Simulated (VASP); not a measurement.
# Mn3FeSi4 (alt) (R3) in VASP: single point with PBEsol

Aim: the single point of Mn3FeSi4 (alt) with PBEsol.

Everything below comes from runs of VASP 6.6.1. Logs are shortened: lines on timing, memory, paths and dates and some standing lists are left out, and cuts for length are marked.

## Step 1: The cell of the first run

It takes space group R3 (No. 146, trigonal). Conventional cell: a = 6.313 Å, b = 6.313 Å, c = 7.731 Å, α = 90.00°, β = 90.00°, γ = 120.00°. Fe (site symmetry 3) has 7 Si at 2.25 to 2.49 Å and 6 Mn at 2.74 Å within 3.0 Å. Within 3.0 Å of Mn (site symmetry 1) lie 7 Si at 2.25 to 2.49 Å and 4 Mn at 2.74 Å and 2 Fe at 2.74 Å. Within 3.0 Å of Si (site symmetry 3) lie 1 Fe at 2.25 Å and 6 Mn at 2.35 to 2.49 Å and 6 Si at 2.76 Å. Si (site symmetry 1) has 5 Mn at 2.25 to 2.49 Å and 2 Fe at 2.35 to 2.49 Å and 6 Si at 2.76 Å within 3.0 Å.

## Step 2: Single point, PBEsol, collinear spin, ferromagnetic start

Input file INCAR:

```
ALGO     = Normal         # electronic algorithm
EDIFF    = 1E-6           # SCF threshold, eV
ENCUT    = 600            # plane-wave cutoff, eV
GGA      = PS             # functional
GGA_COMPAT= F            
ISIF     = 2              # what is computed and relaxed
ISMEAR   = 0              # smearing method
ISPIN    = 2              # spin polarisation
LASPH    = T              # aspherical terms in the spheres
LCHARG   = F              # write CHGCAR
LMAXMIX  = 4              # l up to which the mixer works
LORBIT   = 11             # projections on sites
LREAL    = F              # projectors in reciprocal space
LWAVE    = F              # write WAVECAR
MAGMOM   = 4 4 4 4 0 0 0 0 # initial moments
NBANDS   = 46             # bands
NELM     = 200            # most SCF steps
PREC     = Accurate       # precision mode
SIGMA    = 0.1            # smearing width, eV
```

Input file KPOINTS:

```
k-points
0
Gamma
  4 4 4
```

Input file POSCAR:

```
Mn3FeSi4
1.0
    4.4637363300      0.0000000000      0.0000000000
    0.0000000000      4.4637363300      0.0000000000
    0.0000000000      0.0000000000      4.4637363300
Fe Mn Si
1 3 4
Direct
    0.3635403900      0.1364596100      0.8635403900
    0.1364596100      0.8635403900      0.3635403900
    0.8635403900      0.3635403900      0.1364596100
    0.6364596100      0.6364596100      0.6364596100
    0.6542152300      0.8457847700      0.1542152300
    0.8457847700      0.1542152300      0.6542152300
    0.1542152300      0.6542152300      0.8457847700
    0.3457847700      0.3457847700      0.3457847700
```

Potentials or basis: VASP PAW PBE potentials, release 64 (Fe, Mn_pv, Si).

Run with:

```sh
$ cat potpaw_PBE.64/Fe/POTCAR potpaw_PBE.64/Mn_pv/POTCAR potpaw_PBE.64/Si/POTCAR > POTCAR
$ mpirun -np 1 vasp_std > vasp.out
```

OUTCAR:

```text
EDIFF = 1E-6
   ENCUT = 600
   GGA = PS
   ISIF = 2
   ISMEAR = 0
   ISPIN = 2
   LASPH = T
   LORBIT = 11
   LREAL = F
   NELM = 200
   PREC = Accurate

 ion  position               nearest neighbor table
   1  0.364  0.136  0.864-   5 2.25   6 2.35   7 2.35   8 2.35   7 2.49   8 2.49   6 2.49   2 2.74
                             2 2.74   3 2.74   4 2.74   3 2.74   4 2.74
   2  0.136  0.864  0.364-   6 2.25   5 2.35   7 2.35   8 2.35   5 2.49   7 2.49   8 2.49   1 2.74
                             1 2.74   3 2.74   3 2.74   4 2.74   4 2.74
   3  0.864  0.364  0.136-   7 2.25   6 2.35   5 2.35   8 2.35   6 2.49   5 2.49   8 2.49   1 2.74
                             4 2.74   2 2.74   2 2.74   1 2.74   4 2.74
   4  0.636  0.636  0.636-   8 2.25   6 2.35   7 2.35   5 2.35   6 2.49   5 2.49   7 2.49   2 2.74
                             3 2.74   1 2.74   3 2.74   1 2.74   2 2.74
   5  0.654  0.846  0.154-   1 2.25   2 2.35   3 2.35   4 2.35   3 2.49   4 2.49   2 2.49   8 2.76
                             6 2.76   6 2.76   8 2.76   7 2.76   7 2.76
   6  0.846  0.154  0.654-   2 2.25   1 2.35   3 2.35   4 2.35   1 2.49   3 2.49   4 2.49   8 2.76
                             5 2.76   5 2.76   7 2.76   7 2.76   8 2.76
   7  0.154  0.654  0.846-   3 2.25   2 2.35   1 2.35   4 2.35   2 2.49   1 2.49   4 2.49   8 2.76
                             8 2.76   5 2.76   6 2.76   6 2.76   5 2.76
   8  0.346  0.346  0.346-   4 2.25   2 2.35   3 2.35   1 2.35   2 2.49   1 2.49   3 2.49   5 2.76
                             6 2.76   7 2.76   7 2.76   5 2.76   6 2.76

  LATTYP: Found a simple cubic cell.
 ALAT       =     4.4637363300

  Lattice vectors:

 A1 = (   4.4637363300,   0.0000000000,   0.0000000000)
 A2 = (   0.0000000000,   4.4637363300,   0.0000000000)
 A3 = (   0.0000000000,   0.0000000000,   4.4637363300)

Analysis of symmetry for initial positions (statically):
=====================================================================
 Subroutine PRICEL returns:
 Original cell was already a primitive cell.

 Routine SETGRP: Setting up the symmetry group for a
 simple cubic supercell.

 Subroutine GETGRP returns: Found  3 space group operations
 (whereof  1 operations were pure point group operations)
 out of a pool of 48 trial point group operations.

The static configuration has the point symmetry C_1 .
 The point group associated with its full space group is C_3 .

Analysis of symmetry for dynamics (positions and initial velocities):
=====================================================================
 Subroutine PRICEL returns:
 Original cell was already a primitive cell.

 Routine SETGRP: Setting up the symmetry group for a
 simple cubic supercell.

 Subroutine GETGRP returns: Found  3 space group operations
 (whereof  1 operations were pure point group operations)
 out of a pool of 48 trial point group operations.

The dynamic configuration has the point symmetry C_1 .
 The point group associated with its full space group is C_3 .

Analysis of structural, dynamic, and magnetic symmetry:
=====================================================================
 Subroutine PRICEL returns:
 Original cell was already a primitive cell.

 Routine SETGRP: Setting up the symmetry group for a
 simple cubic supercell.

 Subroutine GETGRP returns: Found  3 space group operations
 (whereof  1 operations were pure point group operations)
 out of a pool of 48 trial point group operations.

The overall configuration has the point symmetry C_1 .
 The point group associated with its full space group is C_3 .

 Subroutine INISYM returns: Found  3 space group operations
 (whereof  1 operations are pure point group operations),
 and found     1 'primitive' translations

----------------------------------------------------------------------------------------

                                     Primitive cell

  volume of cell :      88.9397

  direct lattice vectors                    reciprocal lattice vectors
     4.463736330  0.000000000  0.000000000     0.224027569  0.000000000  0.000000000
     0.000000000  4.463736330  0.000000000     0.000000000  0.224027569  0.000000000
     0.000000000  0.000000000  4.463736330     0.000000000  0.000000000  0.224027569

  length of vectors
     4.463736330  4.463736330  4.463736330     0.224027569  0.224027569  0.224027569

  position of ions in fractional coordinates (direct lattice)
     0.363540390  0.136459610  0.863540390
     0.136459610  0.863540390  0.363540390
[... 70 lines left out ...]
   ISTART =      0    job   : 0-new  1-cont  2-samecut
   ICHARG =      2    charge: 1-file 2-atom 10-const
   ISPIN  =      2    spin polarized calculation?
   LNONCOLLINEAR =      F non collinear calculations
   LSORBIT =      F    spin-orbit coupling
   LASPH  =      T    aspherical Exc in radial PAW
   ENCUT  =  600.0 eV  44.10 Ry    6.64 a.u.   8.92  8.92  8.92*2*pi/ulx,y,z
   NELM   =    200;   NELMIN=  2; NELMDL= -5     # of ELM steps
   EDIFF  = 0.1E-05   stopping-criterion for ELM
   LREAL  =      F    real-space projection
   EDIFFG = 0.1E-04   stopping-criterion for IOM
   NSW    =      0    number of steps for IOM
   IBRION =     -1    ionic relax: 0-MD 1-quasi-New 2-CG
   NFREE  =      0    steps in history (QN), initial steepest desc. (CG)
   ISIF   =      2    stress and relaxation
   ISYM   =      2    0-nonsym 1-usesym 2-fastsym
   POTIM  = 0.5000    time-step for ionic-motion
   TEBEG  =    0.0;   TEEND  =   0.0 temperature during run
   PSTRESS=    0.0 pullay stress
   NELECT =      63.0000    total number of electrons
   NUPDOWN=      -1.0000    fix difference up-down
   EMIN   =  10.00;   EMAX   =-10.00  energy-range for DOS
   EFERMI =   0.00;   METHOD = LEGACY
   ISMEAR =     0;   SIGMA  =   0.10  broadening in eV -4-tet -1-fermi 0-gaus
   EFERMI_NEDOS =   21; number of points for ismear=-14 and -15
   IALGO  =     38    algorithm
   IMIX   =      4    mixing-type and parameters
     AMIX     =   0.40;   BMIX     =  1.00
     AMIX_MAG =   1.60;   BMIX_MAG =  1.00
  volume/ion in A,a.u.               =      11.12        75.02
  Fermi-wavevector in a.u.,A,eV,Ry     =   1.459340  2.757753 28.975963  2.129673
  Thomas-Fermi vector in A             =   2.575919
   LORBIT       =     11    0 simple, 1 ext, 2 COOP (PROOUT), +10 PAW based schemes
   GGA     = PS    functional components
   LHFCALC =     F    Hartree Fock is set to
   AEXX    =    0.0000 exact exchange contribution
   IVDW    =     0    specifies the selected vdW correction
   LEPSILON=     F    determine dielectric tensor
   LRPA    =     F    only Hartree local field effects (RPA)
 spin polarized calculation
 Gauss-broadening in eV      SIGMA  =   0.10
  energy-cutoff  :      600.00
  volume of cell :       88.94
 maximum number of plane-waves:      3016
   NGX = 17   NGY = 17   NGZ = 17

 number of electron      63.0000000 magnetization      16.0000000

 number of electron      63.0000011 magnetization       2.5470048

 Free energy of the ion-electron system (eV)
  ---------------------------------------------------
  ext. energy  EPLUGINS =         0.00000000
  ---------------------------------------------------
  free energy    TOTEN  =       -65.62311925 eV

  energy without entropy =      -65.59142216  energy(sigma->0) =      -65.60727070

 E-fermi :  11.0006     XC(G=0): -13.0460

 val. band max:       10.9832926600   @ k =   0.5000   0.0000   0.0000
 cond. band min:      11.0087401263   @ k =   0.2500   0.0000   0.2500
 fundamental gap:      0.0254474663
 Fermi energy:        11.0005998831

 spin component 1

 k-point     1 :       0.0000    0.0000    0.0000
  band No.  band energies     occupation
      1     -37.0327      1.00000
      2     -37.0327      1.00000
      3     -37.0075      1.00000
      4     -36.9422      1.00000
      5     -36.9331      1.00000
      6     -36.9331      1.00000
[... 633 lines left out ...]
     42      17.1398      0.00000
     43      17.1398      0.00000
 Fermi energy:        11.0005998831

 spin component 2

 k-point     1 :       0.0000    0.0000    0.0000
  band No.  band energies     occupation
      1     -36.3315      1.00000
      2     -36.3315      1.00000
      3     -36.2539      1.00000
      4     -36.1378      1.00000
      5     -36.1013      1.00000
      6     -36.1013      1.00000
[... 633 lines left out ...]
     42      17.2986      0.00000
     43      17.2986      0.00000
 [bands above 43 left out]

------------------------ aborting loop because EDIFF is reached ----------------------------------------

  FORCE on cell =-STRESS in cart. coord.  units (eV):
  Direction    XX          YY          ZZ          XY          YZ          ZX
  --------------------------------------------------------------------------------------
  -------------------------------------------------------------------------------------
  Total       -0.9732199     -0.9732199     -0.9732199      0.3061886      0.3061886     -0.3061886
  in kB      -17.5317775    -17.5317775    -17.5317775      5.5157429      5.5157429     -5.5157429
  external PRESSURE =     -17.5317775 kB  Pullay stress =       0.0000000 kB

 VOLUME and BASIS-vectors are now :
 -----------------------------------------------------------------------------
  energy-cutoff  :      600.00
  volume of cell :       88.94
      direct lattice vectors                 reciprocal lattice vectors
     4.463736330  0.000000000  0.000000000     0.224027569  0.000000000  0.000000000
     0.000000000  4.463736330  0.000000000     0.000000000  0.224027569  0.000000000
     0.000000000  0.000000000  4.463736330     0.000000000  0.000000000  0.224027569

 POSITION                                       TOTAL-FORCE (eV/Angst)
 -----------------------------------------------------------------------------------
      1.62275      0.60912      3.85462        -0.028050      0.028050     -0.028050
      0.60912      3.85462      1.62275         0.015408     -0.159188     -0.047196
      3.85462      1.62275      0.60912        -0.047196     -0.015408      0.159188
      2.84099      2.84099      2.84099         0.159188      0.047196      0.015408
      2.92024      3.77536      0.68838         0.000618     -0.000618      0.000618
      3.77536      0.68838      2.92024        -0.200193      0.057075      0.157301
      0.68838      2.92024      3.77536         0.157301      0.200193     -0.057075
      1.54349      1.54349      1.54349        -0.057075     -0.157301     -0.200193
 -----------------------------------------------------------------------------------
    total drift:                                0.000046     -0.000050      0.000048

  FREE ENERGIE OF THE ION-ELECTRON SYSTEM (eV)
  ---------------------------------------------------
  free  energy   TOTEN  =       -65.6231192487 eV

  energy  without entropy=      -65.5914221584  energy(sigma->0) =      -65.60727070

 total charge

# of ion       s       p       d       tot
------------------------------------------
    1        0.449   0.653   6.544   7.646
    2        0.346   6.410   5.347  12.103
    3        0.346   6.410   5.347  12.103
    4        0.346   6.410   5.347  12.103
    5        0.741   0.922   0.000   1.663
    6        0.743   0.915   0.000   1.659
    7        0.743   0.915   0.000   1.659
    8        0.743   0.915   0.000   1.659
--------------------------------------------------
tot          4.460  23.552  22.584  50.595

 magnetization (x)

# of ion       s       p       d       tot
------------------------------------------
    1       -0.003  -0.001   0.400   0.395
    2        0.001   0.006   0.755   0.762
    3        0.001   0.006   0.755   0.762
    4        0.001   0.006   0.755   0.762
    5       -0.008  -0.022   0.000  -0.031
    6       -0.008  -0.020   0.000  -0.028
    7       -0.008  -0.020   0.000  -0.028
    8       -0.008  -0.020   0.000  -0.028
--------------------------------------------------
tot         -0.032  -0.068   2.666   2.565
```

Wall time 4.6 min (1 thread of Intel Xeon 8259CL, shared host); peak memory 0.3 GiB.

Results:

| Property | Result |
| --- | --- |
| Free energy | -65.6231 eV |
| Pressure | -1.8 GPa |
| Largest force | 0.261 eV/Å |
| Net moment | 2.55 μB per cell |
| Site moments | Fe +0.40; Mn +0.76; Si -0.03 μB |
| Valence electrons inside the program's atomic spheres | Fe 7.65; Mn 12.10; Si 1.66 |

Forces on the atoms (eV/Å):
```
Fe  -0.028  0.028 -0.028
Mn   0.015 -0.159 -0.047
Mn  -0.047 -0.015  0.159
Mn   0.159  0.047  0.015
Si   0.001 -0.001  0.001
Si  -0.200  0.057  0.157
Si   0.157  0.200 -0.057
Si  -0.057 -0.157 -0.200
```

Stress tensor (GPa, compression positive):
```
-1.75  0.55 -0.55
 0.55 -1.75  0.55
-0.55  0.55 -1.75
```

Caveat: the PAW data sets were made with another functional, which shifts forces and pressure a little; the moment fell far below its start of 4 μB, so a state of higher moment may lie lower in energy.
